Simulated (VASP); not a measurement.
# SnO2 (Pmmm) in VASP: settings compared

Aim: see how the results for SnO2 move with the level of theory and the settings. Levels: PBEsol, PBE. Tasks: relaxation of cell and atoms, single point.

All numbers are computed with VASP 6.6.1; they aren't measurements. Logs are shortened: lines on timing, memory, paths and dates and some standing lists are left out, and cuts for length are marked.

## Step 1: The cell of the first run

The structure is orthorhombic, space group Pmmm (No. 47). Conventional cell: a = 3.023 Å, b = 4.965 Å, c = 5.977 Å, α = 90.00°, β = 90.00°, γ = 90.00°. Within 2.7 Å of Sn (site symmetry mmm) lie 4 O at 2.02 Å. Within 2.7 Å of O (site symmetry mm2) lie 2 Sn at 2.02 Å and 1 O at 2.68 Å.

## Step 2: Relaxation of cell and atoms, PBEsol

Input file INCAR:

```
SYSTEM = SnO2
PREC = Accurate
ENCUT = 600
EDIFF = 1E-7
ISMEAR = -1
SIGMA = 0.05
LREAL = .False.
LASPH = .True.
NELM = 120
ALGO = Normal
ISIF = 3
LWAVE = .False.
LCHARG = .False.
GGA = PS
IBRION = 2
NSW = 80
EDIFFG = -0.005
GGA_COMPAT = .False.
NELMIN = 4
```

Input file KPOINTS:

```
regular mesh
0
Gamma
  7 5 4
  0 0 0
```

Input file POSCAR:

```
SnO2
1.0
    3.0232700000      0.0000000000      0.0000000000
    0.0000000000      4.9646800000      0.0000000000
    0.0000000000      0.0000000000      5.9769600000
Sn O
1 2
Direct
    0.5000000000      0.5000000000      0.0000000000
    0.0000000000      0.5000000000      0.7757200000
    0.0000000000      0.5000000000      0.2242800000
```

Potentials or basis: VASP PAW PBE potentials, release 64 (Sn_d, O).

Started as:

```sh
> cat potpaw_PBE.64/Sn_d/POTCAR potpaw_PBE.64/O/POTCAR > POTCAR
> mpirun -np 1 vasp_std > vasp.out
```

OUTCAR:

```text
SYSTEM = SnO2
   PREC = Accurate
   ENCUT = 600
   EDIFF = 1E-7
   ISMEAR = -1
   LREAL = .False.
   LASPH = .True.
   NELM = 120
   ISIF = 3
   GGA = PS
   IBRION = 2
   NSW = 80
   EDIFFG = -0.005
   NELMIN = 4

 ion  position               nearest neighbor table
   1  0.500  0.500  0.000-   2 2.02   3 2.02   2 2.02   3 2.02
   2  0.000  0.500  0.776-   1 2.02   1 2.02
   3  0.000  0.500  0.224-   1 2.02   1 2.02

  LATTYP: Found a simple orthorhombic cell.
 ALAT       =     3.0232700000
 B/A-ratio  =     1.6421556791
 C/A-ratio  =     1.9769851849

  Lattice vectors:

 A1 = (   3.0232700000,   0.0000000000,   0.0000000000)
 A2 = (   0.0000000000,   4.9646800000,   0.0000000000)
 A3 = (   0.0000000000,   0.0000000000,   5.9769600000)

Analysis of symmetry for initial positions (statically):
=====================================================================
 Subroutine PRICEL returns:
 Original cell was already a primitive cell.

 Routine SETGRP: Setting up the symmetry group for a
 simple orthorhombic supercell.

 Subroutine GETGRP returns: Found  8 space group operations
 (whereof  8 operations were pure point group operations)
 out of a pool of  8 trial point group operations.

The static configuration has the point symmetry D_2h.

Analysis of symmetry for dynamics (positions and initial velocities):
=====================================================================
 Subroutine PRICEL returns:
 Original cell was already a primitive cell.

 Routine SETGRP: Setting up the symmetry group for a
 simple orthorhombic supercell.

 Subroutine GETGRP returns: Found  8 space group operations
 (whereof  8 operations were pure point group operations)
 out of a pool of  8 trial point group operations.

The dynamic configuration has the point symmetry D_2h.

 Subroutine INISYM returns: Found  8 space group operations
 (whereof  8 operations are pure point group operations),
 and found     1 'primitive' translations

----------------------------------------------------------------------------------------

                                     Primitive cell

  volume of cell :      89.7116

[... 102 lines left out ...]
   NUPDOWN=      -1.0000    fix difference up-down
   EMIN   =  10.00;   EMAX   =-10.00  energy-range for DOS
   EFERMI =   0.00;   METHOD = LEGACY
   ISMEAR =    -1;   SIGMA  =   0.05  broadening in eV -4-tet -1-fermi 0-gaus
   EFERMI_NEDOS =   21; number of points for ismear=-14 and -15
   IALGO  =     38    algorithm
   IMIX   =      4    mixing-type and parameters
     AMIX     =   0.40;   BMIX     =  1.00
     AMIX_MAG =   1.60;   BMIX_MAG =  1.00
  volume/ion in A,a.u.               =      29.90       201.80
  Fermi-wavevector in a.u.,A,eV,Ry     =   1.083386  2.047302 15.969492  1.173725
  Thomas-Fermi vector in A             =   2.219450
   LORBIT       =      0    0 simple, 1 ext, 2 COOP (PROOUT), +10 PAW based schemes
   GGA     = PS    functional components
   LHFCALC =     F    Hartree Fock is set to
   AEXX    =    0.0000 exact exchange contribution
   IVDW    =     0    specifies the selected vdW correction
   LEPSILON=     F    determine dielectric tensor
   LRPA    =     F    only Hartree local field effects (RPA)
 conjugate gradient relaxation of ions
 non-spin polarized calculation
  energy-cutoff  :      600.00
  volume of cell :       89.71
 maximum number of plane-waves:      3026
   NGX = 13   NGY = 19   NGZ = 23

--------------------------------------- Ionic step        1  -------------------------------------------

 number of electron      25.9999999 magnetization

 Free energy of the ion-electron system (eV)
  ---------------------------------------------------
  ext. energy  EPLUGINS =         0.00000000
  ---------------------------------------------------
  free energy    TOTEN  =       -16.99613731 eV

  energy without entropy =      -16.99613718  energy(sigma->0) =      -16.99613725

------------------------ aborting loop because EDIFF is reached ----------------------------------------

  FORCE on cell =-STRESS in cart. coord.  units (eV):
  Direction    XX          YY          ZZ          XY          YZ          ZX
  --------------------------------------------------------------------------------------
  -------------------------------------------------------------------------------------
  Total       -1.1542405      0.1842149     -0.5534950      0.0000000      0.0000000      0.0000000
  in kB      -20.6138138      3.2899312     -9.8849782      0.0000000      0.0000000      0.0000000
  external PRESSURE =      -9.0696203 kB  Pullay stress =       0.0000000 kB
[... 92 lines left out ...]
  FREE ENERGIE OF THE ION-ELECTRON SYSTEM (eV)
  ---------------------------------------------------
  free  energy   TOTEN  =       -17.0016858832 eV

  energy  without entropy=      -17.0016857892  energy(sigma->0) =      -17.00168584

[... ionic steps 4 to 40 ...]

--------------------------------------- Ionic step       41  -------------------------------------------

 number of electron      26.0000021 magnetization

------------------------ aborting loop because EDIFF is reached ----------------------------------------
[... 69 lines left out ...]
--------------------------------------- Ionic step       43  -------------------------------------------

 number of electron      26.0000022 magnetization

 Free energy of the ion-electron system (eV)
  ---------------------------------------------------
  ext. energy  EPLUGINS =         0.00000000
  ---------------------------------------------------
  free energy    TOTEN  =       -17.02444485 eV

  energy without entropy =      -17.02444485  energy(sigma->0) =      -17.02444485

 E-fermi :  -1.5803     XC(G=0):  -5.4170

 val. band max:       -2.5207637886   @ k =   0.4286   0.4000   0.0000
 cond. band min:      -0.7574608569   @ k =   0.0000   0.0000   0.0000
 fundamental gap:      1.7633029317
 Fermi energy:        -1.5802808947

 k-point     1 :       0.0000    0.0000    0.0000
  band No.  band energies     occupation
      1     -23.6639      2.00000
      2     -22.8406      2.00000
      3     -22.7501      2.00000
      4     -22.6686      2.00000
      5     -22.6624      2.00000
      6     -19.4917      2.00000
[... 457 lines left out ...]
      4     -22.8116      2.00000
      5     -22.3654      2.00000
      6     -19.3778      2.00000
[... 9 lines left out ...]
     16       5.5258      0.00000
     17       6.6654      0.00000

 [... further k-points ...]
[... 5 lines left out ...]
  --------------------------------------------------------------------------------------
  -------------------------------------------------------------------------------------
  Total        0.0088279     -0.0104890     -0.0055425     -0.0000000      0.0000000      0.0000000
  in kB        0.1275053     -0.1514976     -0.0800537     -0.0000000      0.0000000      0.0000000
  external PRESSURE =      -0.0346820 kB  Pullay stress =       0.0000000 kB
[... 18 lines left out ...]
  FREE ENERGIE OF THE ION-ELECTRON SYSTEM (eV)
  ---------------------------------------------------
  free  energy   TOTEN  =       -17.0244448526 eV

  energy  without entropy=      -17.0244448500  energy(sigma->0) =      -17.02444485

 reached required accuracy - stopping structural energy minimisation
```

Run time: 13 min. Hardware: 1 thread of Intel Xeon (Emerald Rapids), shared host; peak memory 0.26 GiB.

What came out:

| Property | Result |
| --- | --- |
| Free energy | -17.0244 eV |
| Relaxed cell | a = 3.002 Å, b = 5.711 Å, c = 6.470 Å, α = 90.00°, β = 90.00°, γ = 90.00° |
| Space group after relaxing (to 0.1 Å) | Pmmm (No. 47) |
| Energy gained by relaxing | 9.4 meV/atom |
| Ionic steps | 43 |
| Pressure after relaxing | 0.0 GPa |
| Largest force after relaxing | 0.004 eV/Å |
| Band gap on the k mesh | 1.76 eV (least direct gap 2.18 eV) |

Forces in eV/Å, atoms in the order of the input:
```
Sn   0.000  0.000  0.000
O    0.000  0.000  0.004
O    0.000  0.000 -0.004
```

Step by step:
```tsv
step	energy change (eV)	largest force (eV/Å)	pressure (GPa)	volume (Å³)
1	0.0000	0.2497	-0.91	89.71
3	-0.0055	0.0047	0.16	88.99
5	-0.0062	0.0247	0.17	89.27
7	-0.0070	0.0856	0.17	89.98
9	-0.0101	0.0890	0.08	91.67
11	-0.0197	0.0961	-0.22	98.57
13	-0.0241	0.0902	-0.46	105.19
15	-0.0265	0.0096	-0.13	107.16
17	-0.0268	0.0308	-0.02	107.79
19	-0.0269	0.0602	-0.02	107.60
21	-0.0271	0.0197	-0.02	107.69
23	-0.0271	0.0028	0.04	107.62
25	-0.0272	0.0032	0.04	107.62
27	-0.0273	0.0039	0.03	107.61
29	-0.0277	0.0063	0.03	107.58
31	-0.0278	0.0056	0.03	107.55
33	-0.0279	0.0437	-0.08	108.37
35	-0.0279	0.0418	-0.08	108.45
37	-0.0280	0.0330	-0.05	108.81
39	-0.0283	0.0041	0.05	110.25
41	-0.0283	0.0026	0.00	110.83
43	-0.0283	0.0036	0.00	110.93
```

Final structure:
```xyz
3
Lattice="3.0022 0.0000 0.0000 0.0000 5.7106 0.0000 0.0000 0.0000 6.4702" Properties=species:S:1:pos:R:3 pbc="T T T"
Sn    1.5011    2.8553    0.0000
O     0.0000    2.8553    5.1362
O     0.0000    2.8553    1.3340
```

Levels at points of the mesh, in eV from the valence-band top:
```tsv
k point	band 10	band 11	band 12	band 13	band 14	band 15	band 16	band 17
(0.00, 0.00, 0.00)	-2.20	-0.92	-0.83	-0.41	1.76	4.48	6.49	6.56
(0.00, 0.00, 0.50)	-2.19	-1.06	-0.96	-0.42	2.01	4.49	5.72	6.77
```

Caveat: the volume moved by over 15 % at a fixed basis, so the end points are rough; the PAW data sets were made with another functional, which shifts forces and pressure a little; spin-orbit coupling is left out, which moves the levels of the heavy elements. A k mesh can miss the band edges.

## Step 3: Single point, PBE

Input file INCAR:

```
PREC = Accurate ; ENCUT = 520
EDIFF = 1E-7 ; ISMEAR = -1
SIGMA = 0.03 ; LREAL = False
LASPH = True ; NELM = 80
ALGO = Normal ; ISIF = 2
LWAVE = False ; LCHARG = False
GGA = PE ; NBANDS = 20
```

Input file KPOINTS:

```
Automatic mesh
0
Gamma
  5 4 3
```

POSCAR is that of step 2.

Potentials or basis: VASP PAW PBE potentials, release 64 (Sn_d, O).

Started as:

```sh
> cat potpaw_PBE.64/Sn_d/POTCAR potpaw_PBE.64/O/POTCAR > POTCAR
> mpirun -np 1 vasp_std > vasp.out
```

OUTCAR:

```text
PREC = Accurate
   ENCUT = 520
   EDIFF = 1E-7
   ISMEAR = -1
   LREAL = False
   LASPH = True
   NELM = 80
   ISIF = 2
   GGA = PE

 ion  position               nearest neighbor table
   1  0.500  0.500  0.000-   2 2.02   3 2.02   2 2.02   3 2.02
   2  0.000  0.500  0.776-   1 2.02   1 2.02
   3  0.000  0.500  0.224-   1 2.02   1 2.02

  LATTYP: Found a simple orthorhombic cell.
 ALAT       =     3.0232700000
 B/A-ratio  =     1.6421556791
 C/A-ratio  =     1.9769851849

  Lattice vectors:

 A1 = (   3.0232700000,   0.0000000000,   0.0000000000)
 A2 = (   0.0000000000,   4.9646800000,   0.0000000000)
 A3 = (   0.0000000000,   0.0000000000,   5.9769600000)

Analysis of symmetry for initial positions (statically):
=====================================================================
 Subroutine PRICEL returns:
 Original cell was already a primitive cell.

 Routine SETGRP: Setting up the symmetry group for a
 simple orthorhombic supercell.

 Subroutine GETGRP returns: Found  8 space group operations
 (whereof  8 operations were pure point group operations)
 out of a pool of  8 trial point group operations.
[... 154 lines left out ...]
  free energy    TOTEN  =       -16.14206035 eV

  energy without entropy =      -16.14206035  energy(sigma->0) =      -16.14206035

 E-fermi :  -0.6789     XC(G=0):  -6.3528

 val. band max:       -1.3838035731   @ k =   0.4000   0.5000   0.0000
 cond. band min:      -0.0533427862   @ k =   0.0000   0.0000   0.0000
 fundamental gap:      1.3304607869
 Fermi energy:        -0.6789274858

 k-point     1 :       0.0000    0.0000    0.0000
  band No.  band energies     occupation
      1     -22.6739      2.00000
      2     -21.9304      2.00000
      3     -21.8432      2.00000
      4     -21.7389      2.00000
      5     -21.7235      2.00000
      6     -18.4911      2.00000
[... 403 lines left out ...]
     19       9.2415      0.00000
     20      10.8101      0.00000

------------------------ aborting loop because EDIFF is reached ----------------------------------------

  FORCE on cell =-STRESS in cart. coord.  units (eV):
  Direction    XX          YY          ZZ          XY          YZ          ZX
  --------------------------------------------------------------------------------------
  -------------------------------------------------------------------------------------
  Total        0.5832457      0.2334811      0.4512987     -0.0000000      0.0000000      0.0000000
  in kB       10.4163024      4.1697854      8.0598336     -0.0000000      0.0000000      0.0000000
  external PRESSURE =       7.5486405 kB  Pullay stress =       0.0000000 kB

 VOLUME and BASIS-vectors are now :
 -----------------------------------------------------------------------------
  energy-cutoff  :      520.00
  volume of cell :       89.71
      direct lattice vectors                 reciprocal lattice vectors
     3.023270000  0.000000000  0.000000000     0.330767679  0.000000000  0.000000000
     0.000000000  4.964680000  0.000000000     0.000000000  0.201422851  0.000000000
     0.000000000  0.000000000  5.976960000     0.000000000  0.000000000  0.167309134

 POSITION                                       TOTAL-FORCE (eV/Angst)
 -----------------------------------------------------------------------------------
      1.51164      2.48234      0.00000         0.000000      0.000000      0.000000
      0.00000      2.48234      4.63645         0.000000      0.000000     -0.092522
      0.00000      2.48234      1.34051        -0.000000     -0.000000      0.092522
 -----------------------------------------------------------------------------------
    total drift:                                0.000000     -0.000000     -0.000000

  FREE ENERGIE OF THE ION-ELECTRON SYSTEM (eV)
  ---------------------------------------------------
  free  energy   TOTEN  =       -16.1420603531 eV

  energy  without entropy=      -16.1420603531  energy(sigma->0) =      -16.14206035
```

OSZICAR:

```text
N       E                     dE             d eps       ncg     rms          rms(c)
DAV:   1     0.257339904957E+03    0.25734E+03   -0.13095E+04   752   0.145E+03
DAV:   2     0.131537894330E+02   -0.24419E+03   -0.23175E+03   868   0.408E+02
DAV:   3    -0.193567207910E+02   -0.32511E+02   -0.32293E+02   844   0.140E+02
DAV:   4    -0.204896976032E+02   -0.11330E+01   -0.11320E+01   836   0.311E+01
DAV:   5    -0.205154259660E+02   -0.25728E-01   -0.25727E-01   884   0.468E+00    0.117E+01
DAV:   6    -0.163738098011E+02    0.41416E+01   -0.18895E+01  1108   0.638E+01    0.517E+00
DAV:   7    -0.162428912762E+02    0.13092E+00   -0.12103E+00   780   0.945E+00    0.236E+00
DAV:   8    -0.161451494680E+02    0.97742E-01   -0.25462E-01   924   0.457E+00    0.553E-01
DAV:   9    -0.161379378505E+02    0.72116E-02   -0.43217E-02   916   0.186E+00    0.232E-01
DAV:  10    -0.161420966354E+02   -0.41588E-02   -0.60197E-03   772   0.656E-01    0.760E-02
DAV:  11    -0.161420398052E+02    0.56830E-04   -0.13987E-03   968   0.358E-01    0.506E-02
DAV:  12    -0.161420609388E+02   -0.21134E-04   -0.12860E-04   816   0.135E-01    0.150E-02
DAV:  13    -0.161420604816E+02    0.45717E-06   -0.20204E-05   856   0.368E-02    0.169E-03
DAV:  14    -0.161420603536E+02    0.12796E-06   -0.94965E-07   856   0.106E-02    0.520E-04
DAV:  15    -0.161420603531E+02    0.52796E-09   -0.56331E-08   752   0.298E-03
   1 F= -.16142060E+02 E0= -.16142060E+02  d E =-.311219E-10
```

Wall time 40 s (1 thread of Oxide Virtual Turin-like, shared host); peak memory 0.18 GiB.

What came out:

```
Free energy            : -16.1421 eV
Pressure               : 0.8 GPa
Largest force          : 0.093 eV/Å
Band gap on the k mesh : 1.33 eV (least direct gap 1.85 eV)
```

Forces on the atoms (eV/Å):
```
Sn   0.000  0.000  0.000
O    0.000  0.000 -0.093
O    0.000  0.000  0.093
```

Levels at points of the mesh, in eV from the valence-band top:
```
           k point  band 11  band 12  band 13  band 14  band 15  band 16
(0.00, 0.00, 0.00)    -0.93    -0.74    -0.52     1.33     4.72     6.41
(0.00, 0.50, 0.00)    -1.02    -0.73    -0.52     2.10     3.27     7.38
```

Caveat: spin-orbit coupling is left out, which moves the levels of the heavy elements.
